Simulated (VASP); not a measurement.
# SrTiO3 (Pm-3m) in VASP: single point with PBEsol

Aim: the single point of SrTiO3 with PBEsol.

Everything below comes from runs of VASP 6.6.1. Logs are shortened: lines on timing, memory, paths and dates and some standing lists are left out, and cuts for length are marked.

**1. The cell of the first run**

Symmetry: Pm-3m, No. 221, cubic system. Conventional cell: a = 3.891 Å, b = 3.891 Å, c = 3.891 Å, α = 90.00°, β = 90.00°, γ = 90.00°. Sr (site symmetry m-3m) has 12 O at 2.75 Å and 8 Ti at 3.37 Å within 3.6 Å. Within 2.6 Å of Ti (site symmetry m-3m) lie 6 O at 1.95 Å. O (site symmetry 4/mmm) has 2 Ti at 1.95 Å within 2.6 Å.

**2. Single point, PBEsol**

Contents of INCAR:

```
SYSTEM = SrTiO3
PREC     = Accurate       ! precision mode
ENCUT    = 600            ! plane-wave cutoff, eV
EDIFF    = 1E-6           ! SCF threshold, eV
ISMEAR   = 0              ! smearing method
SIGMA    = 0.02           ! smearing width, eV
LREAL    = .FALSE.        ! projectors in reciprocal space
LASPH    = .TRUE.         ! aspherical terms in the spheres
NELM     = 120            ! most SCF steps
ALGO     = Normal         ! electronic algorithm
ISIF     = 2              ! what is computed and relaxed
LWAVE    = .FALSE.        ! write WAVECAR
LCHARG   = .FALSE.        ! write CHGCAR
GGA      = PS             ! functional
NBANDS   = 28             ! bands
GGA_COMPAT= .FALSE.
```

Contents of KPOINTS:

```
regular mesh
0
G
  8 8 8
  0 0 0
```

Contents of POSCAR:

```
SrTiO3
1.0
    3.8914158867      0.0000000000      0.0000000000
    0.0000000000      3.8914158867      0.0000000000
    0.0000000000      0.0000000000      3.8914158867
Sr Ti O
1 1 3
Direct
    0.0000000000      0.0000000000      0.0000000000
    0.5000000000      0.5000000000      0.5000000000
    0.5000000000      0.5000000000      0.0000000000
    0.0000000000      0.5000000000      0.5000000000
    0.5000000000      0.0000000000      0.5000000000
```

Potentials or basis: VASP PAW PBE potentials, release 64 (Sr_sv, Ti_sv, O).

The run is started by

```sh
> cat potpaw_PBE.64/Sr_sv/POTCAR potpaw_PBE.64/Ti_sv/POTCAR potpaw_PBE.64/O/POTCAR > POTCAR
> mpirun -np 1 vasp_std > vasp.out
```

OUTCAR:

```text
SYSTEM = SrTiO3
   PREC = Accurate
   ENCUT = 600
   EDIFF = 1E-6
   ISMEAR = 0
   LREAL = .FALSE.
   LASPH = .TRUE.
   NELM = 120
   ISIF = 2
   GGA = PS

 ion  position               nearest neighbor table
   1  0.000  0.000  0.000-   3 2.75   4 2.75   5 2.75   4 2.75   5 2.75   3 2.75   4 2.75   4 2.75
                             3 2.75   5 2.75   5 2.75   3 2.75   2 3.37   2 3.37   2 3.37   2 3.37
   2  0.500  0.500  0.500-   3 1.95   4 1.95   5 1.95   3 1.95   5 1.95   4 1.95   1 3.37   1 3.37
                             1 3.37   1 3.37   1 3.37   1 3.37   1 3.37   1 3.37
   3  0.500  0.500  0.000-   2 1.95   2 1.95   1 2.75   1 2.75   1 2.75   1 2.75
   4  0.000  0.500  0.500-   2 1.95   2 1.95   1 2.75   1 2.75   1 2.75   1 2.75
   5  0.500  0.000  0.500-   2 1.95   2 1.95   1 2.75   1 2.75   1 2.75   1 2.75

  LATTYP: Found a simple cubic cell.
 ALAT       =     3.8914158867

  Lattice vectors:

 A1 = (   3.8914158867,   0.0000000000,   0.0000000000)
 A2 = (   0.0000000000,   3.8914158867,   0.0000000000)
 A3 = (   0.0000000000,   0.0000000000,   3.8914158867)

Analysis of symmetry for initial positions (statically):
=====================================================================
 Subroutine PRICEL returns:
 Original cell was already a primitive cell.

 Routine SETGRP: Setting up the symmetry group for a
 simple cubic supercell.

 Subroutine GETGRP returns: Found 48 space group operations
 (whereof 48 operations were pure point group operations)
 out of a pool of 48 trial point group operations.

The static configuration has the point symmetry O_h .

Analysis of symmetry for dynamics (positions and initial velocities):
=====================================================================
 Subroutine PRICEL returns:
 Original cell was already a primitive cell.

 Routine SETGRP: Setting up the symmetry group for a
 simple cubic supercell.

 Subroutine GETGRP returns: Found 48 space group operations
 (whereof 48 operations were pure point group operations)
 out of a pool of 48 trial point group operations.

The dynamic configuration has the point symmetry O_h .

 Subroutine INISYM returns: Found 48 space group operations
 (whereof 48 operations are pure point group operations),
 and found     1 'primitive' translations

[... 94 lines left out ...]
   ISPIN  =      1    spin polarized calculation?
   LNONCOLLINEAR =      F non collinear calculations
   LSORBIT =      F    spin-orbit coupling
   LASPH  =      T    aspherical Exc in radial PAW
   ENCUT  =  600.0 eV  44.10 Ry    6.64 a.u.   7.77  7.77  7.77*2*pi/ulx,y,z
   NELM   =    120;   NELMIN=  2; NELMDL= -5     # of ELM steps
   EDIFF  = 0.1E-05   stopping-criterion for ELM
   LREAL  =      F    real-space projection
   EDIFFG = 0.1E-04   stopping-criterion for IOM
   NSW    =      0    number of steps for IOM
   IBRION =     -1    ionic relax: 0-MD 1-quasi-New 2-CG
   NFREE  =      0    steps in history (QN), initial steepest desc. (CG)
   ISIF   =      2    stress and relaxation
   ISYM   =      2    0-nonsym 1-usesym 2-fastsym
   POTIM  = 0.5000    time-step for ionic-motion
   TEBEG  =    0.0;   TEEND  =   0.0 temperature during run
   PSTRESS=    0.0 pullay stress
   NELECT =      40.0000    total number of electrons
   NUPDOWN=      -1.0000    fix difference up-down
   EMIN   =  10.00;   EMAX   =-10.00  energy-range for DOS
   EFERMI =   0.00;   METHOD = LEGACY
   ISMEAR =     0;   SIGMA  =   0.02  broadening in eV -4-tet -1-fermi 0-gaus
   EFERMI_NEDOS =   21; number of points for ismear=-14 and -15
   IALGO  =     38    algorithm
   IMIX   =      4    mixing-type and parameters
     AMIX     =   0.40;   BMIX     =  1.00
     AMIX_MAG =   1.60;   BMIX_MAG =  1.00
  volume/ion in A,a.u.               =      11.79        79.53
  Fermi-wavevector in a.u.,A,eV,Ry     =   1.438756  2.718855 28.164320  2.070019
  Thomas-Fermi vector in A             =   2.557688
   LORBIT       =      0    0 simple, 1 ext, 2 COOP (PROOUT), +10 PAW based schemes
   GGA     = PS    functional components
   LHFCALC =     F    Hartree Fock is set to
   AEXX    =    0.0000 exact exchange contribution
   IVDW    =     0    specifies the selected vdW correction
   LEPSILON=     F    determine dielectric tensor
   LRPA    =     F    only Hartree local field effects (RPA)
 non-spin polarized calculation
 Gauss-broadening in eV      SIGMA  =   0.02
  energy-cutoff  :      600.00
  volume of cell :       58.93
 maximum number of plane-waves:      1996
 NGX is ok and might be reduce to    32
   NGX = 15   NGY = 15   NGZ = 15

 number of electron      39.9999983 magnetization

 Free energy of the ion-electron system (eV)
  ---------------------------------------------------
  ext. energy  EPLUGINS =         0.00000000
  ---------------------------------------------------
  free energy    TOTEN  =       -42.02157649 eV

  energy without entropy =      -42.02157649  energy(sigma->0) =      -42.02157649

 E-fermi :   4.2880     XC(G=0): -11.5953

 val. band max:        4.1102470843   @ k =   0.5000   0.5000   0.5000
 cond. band min:       5.9305249389   @ k =   0.0000   0.0000   0.0000
 fundamental gap:      1.8202778546
 Fermi energy:         4.2880065429

 k-point     1 :       0.0000    0.0000    0.0000
  band No.  band energies     occupation
      1     -52.0466      2.00000
      2     -28.5027      2.00000
      3     -28.4161      2.00000
      4     -28.4161      2.00000
      5     -28.4161      2.00000
      6     -13.2878      2.00000
[... 733 lines left out ...]
     27      12.3616      0.00000
     28      12.8723      0.00000

 [... further k-points ...]
[... 5 lines left out ...]
  --------------------------------------------------------------------------------------
  -------------------------------------------------------------------------------------
  Total        0.1694132      0.1694132      0.1694132      0.0000000      0.0000000     -0.0000000
  in kB        4.6061175      4.6061175      4.6061175      0.0000000      0.0000000     -0.0000000
  external PRESSURE =       4.6061175 kB  Pullay stress =       0.0000000 kB

 VOLUME and BASIS-vectors are now :
 -----------------------------------------------------------------------------
  energy-cutoff  :      600.00
  volume of cell :       58.93
      direct lattice vectors                 reciprocal lattice vectors
     3.891415887  0.000000000  0.000000000     0.256975874  0.000000000  0.000000000
     0.000000000  3.891415887  0.000000000     0.000000000  0.256975874  0.000000000
     0.000000000  0.000000000  3.891415887     0.000000000  0.000000000  0.256975874

 POSITION                                       TOTAL-FORCE (eV/Angst)
 -----------------------------------------------------------------------------------
      0.00000      0.00000      0.00000         0.000000      0.000000      0.000000
      1.94571      1.94571      1.94571         0.000000      0.000000      0.000000
      1.94571      1.94571      0.00000         0.000000      0.000000      0.000000
      0.00000      1.94571      1.94571         0.000000      0.000000      0.000000
      1.94571      0.00000      1.94571         0.000000      0.000000      0.000000
 -----------------------------------------------------------------------------------
    total drift:                                0.000000     -0.000000     -0.000000

  FREE ENERGIE OF THE ION-ELECTRON SYSTEM (eV)
  ---------------------------------------------------
  free  energy   TOTEN  =       -42.0215764889 eV

  energy  without entropy=      -42.0215764889  energy(sigma->0) =      -42.02157649
```

OSZICAR:

```text
N       E                     dE             d eps       ncg     rms          rms(c)
DAV:   1     0.459543485797E+03    0.45954E+03   -0.23297E+04  1960   0.177E+03
DAV:   2    -0.193105600638E+01   -0.46147E+03   -0.44214E+03  2212   0.468E+02
DAV:   3    -0.493226632153E+02   -0.47392E+02   -0.47011E+02  2740   0.142E+02
DAV:   4    -0.515538729187E+02   -0.22312E+01   -0.22264E+01  2920   0.266E+01
DAV:   5    -0.516134164408E+02   -0.59544E-01   -0.59529E-01  2636   0.377E+00    0.272E+01
DAV:   6    -0.421056428504E+02    0.95078E+01   -0.49097E+01  2800   0.637E+01    0.154E+01
DAV:   7    -0.421099560056E+02   -0.43132E-02   -0.68981E+00  2556   0.197E+01    0.114E+01
DAV:   8    -0.421381687917E+02   -0.28213E-01   -0.16403E+00  2320   0.137E+01    0.325E+00
DAV:   9    -0.420317283071E+02    0.10644E+00   -0.40899E-01  2388   0.658E+00    0.118E+00
DAV:  10    -0.420290056326E+02    0.27227E-02   -0.10508E-01  2384   0.212E+00    0.823E-01
DAV:  11    -0.420216189851E+02    0.73866E-02   -0.28842E-02  2992   0.169E+00    0.165E-01
DAV:  12    -0.420216031851E+02    0.15800E-04   -0.19323E-03  2340   0.493E-01    0.121E-01
DAV:  13    -0.420215884099E+02    0.14775E-04   -0.76520E-04  2968   0.201E-01    0.616E-02
DAV:  14    -0.420215840178E+02    0.43921E-05   -0.53997E-05  2388   0.569E-02    0.313E-02
DAV:  15    -0.420215774960E+02    0.65218E-05   -0.16036E-05  2908   0.360E-02    0.180E-02
DAV:  16    -0.420215764665E+02    0.10295E-05   -0.13799E-05  2224   0.283E-02    0.233E-03
DAV:  17    -0.420215764889E+02   -0.22357E-07   -0.97448E-07  1284   0.997E-03
   1 F= -.42021576E+02 E0= -.42021576E+02  d E =-.325652E-38
```

Run time: 92 s. Hardware: 1 thread of Intel Xeon (Emerald Rapids), shared host; peak memory 0.22 GiB.

What came out:

```
Free energy            : -42.0216 eV
Pressure               : 0.5 GPa
Band gap on the k mesh : 1.82 eV (least direct gap 2.17 eV)
```

Levels at points of the mesh, in eV from the valence-band top:
| k point | band 18 | band 19 | band 20 | band 21 | band 22 | band 23 |
| --- | --- | --- | --- | --- | --- | --- |
| (0.00, 0.00, 0.00) | -0.35 | -0.35 | -0.35 | 1.82 | 1.82 | 1.82 |
| (0.50, 0.00, 0.00) | -2.07 | -0.74 | -0.74 | 2.00 | 3.83 | 3.83 |
| (0.50, 0.50, 0.00) | -1.60 | -1.60 | -0.10 | 3.84 | 3.84 | 4.29 |
| (0.50, 0.50, 0.50) | 0.00 | 0.00 | 0.00 | 4.53 | 4.53 | 4.53 |

Caveat: the PAW data sets were made with another functional, which shifts forces and pressure a little. A k mesh can miss the band edges.
